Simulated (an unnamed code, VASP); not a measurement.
**Ti6Ge: VASP beside the unnamed code**

```
Ti Ge
1.0
     4.27790    0.00000    0.00000
     0.00000    4.27790    0.00000
     0.00000    0.00000    6.68883
Ti Ge
6 1
Direct
  0.00000 0.00000 0.50000
  0.00000 0.00000 0.00000
  0.00000 0.50000 0.77185
  0.50000 0.00000 0.77185
  0.00000 0.50000 0.22815
  0.50000 0.00000 0.22815
  0.50000 0.50000 0.50000
```

Alike in both runs: functional PBE; k mesh 8 × 8 × 6; occupations gaussian, width 0.1 eV; no spin polarisation.

The unnamed code relaxed the structure, and its values are those at the end. VASP's run is a single point on that final structure, the one shown.

```csv
,VASP,unnamed code
version,VASP 6.6.1,unnamed code
potentials or method,"VASP PAW PBE potentials, release 64 (Ti_sv, Ge_d)","scalar-relativistic, plane waves, PAW"
plane-wave cutoff (eV),620,420
valence electrons in the cell,86,86
```

VASP gave:

- gap on the k mesh at the Fermi level (eV): none
- pressure (GPa): -0.2
- rms of the force components (eV/Å): 0.004

**Question.** Which values does the unnamed code return?

**Answer.** gap on the k mesh at the Fermi level (eV): none; pressure (GPa): 0.0; rms of the force components (eV/Å): 0.001.

A gap of «none» marks a metal or a gap that the smearing closes.

Time and hardware:

|  | VASP | unnamed code |
| --- | --- | --- |
| wall time | not given | 180 s |
| run on | 4 cores (one MPI rank each) | 1 thread |
| processor | Intel Xeon Platinum 8259CL (Skylake/Cascade Lake) | Intel Xeon at 2.7 GHz |
| launch command | `mpirun -np 4 vasp_std > vasp.out` | `dft run input.yaml --threads 1 --pin off --max-ram 2560MiB --backend cpu --events-out ev --progress --plain --runs-dir out` |

Each time is that of a single run on a host shared with other jobs, which can slow it. The unnamed code's time covers its whole relaxation, of 6 steps. The unnamed code was a development build. These times show the scale of the cost.
